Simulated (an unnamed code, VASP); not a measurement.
## One calculation of Ta2N, two programs

```
CELL_PARAMETERS angstrom
3.09834 0.00000 0.00000
-1.54917 2.68324 0.00000
0.00000 0.00000 4.57130
ATOMIC_POSITIONS crystal
Ta 0.66667 0.33333 0.74637
Ta 0.33333 0.66667 0.25363
N 0.00000 0.00000 0.00000
```

Alike in both runs: task single point; functional PBEsol; k mesh 18 × 18 × 10; occupations gaussian, width 0.15 eV; no spin polarisation.

```csv
,VASP,unnamed code
version,VASP 6.6.1,unnamed code
potentials or method,"VASP PAW PBE potentials, release 64 (Ta_pv, N)","scalar-relativistic, plane waves, PAW"
plane-wave cutoff (eV),520,520
valence electrons in the cell,27,31
```

```csv
,VASP,unnamed code,unnamed code less VASP
gap on the k mesh at the Fermi level (eV),none,none,-
pressure (GPa),14.7,14.0,-0.76
"traceless stress, the component that is largest in VASP (GPa)",10.62,10.71,+0.092
rms of the force components (eV/Å),0.064,0.095,+0.0308
```

VASP's potentials were made for PBE, not for PBEsol, and the unnamed code warns of the same on its side. Atom by atom the forces differ by 0.031 eV/Å (rms over components). A gap of «none» marks a metal or a gap that the smearing closes. VASP's potentials hold 27 valence electrons a cell and the unnamed code's 31, so a difference there can come from the potentials and not from the codes.

Neither program's run includes spin-orbit coupling.

Time and hardware:

- unnamed code: 5.6 s of wall time on 2 threads of an Intel Xeon 6975P-C (Granite Rapids), started by `dft run input.yaml --threads 2 --pin off --max-ram 4096MiB --backend cpu --events-out ev --progress --plain --runs-dir out`.

Each run was timed once on a shared host, so it is rough. A time includes anything else that the run computed. The unnamed code was a development build.
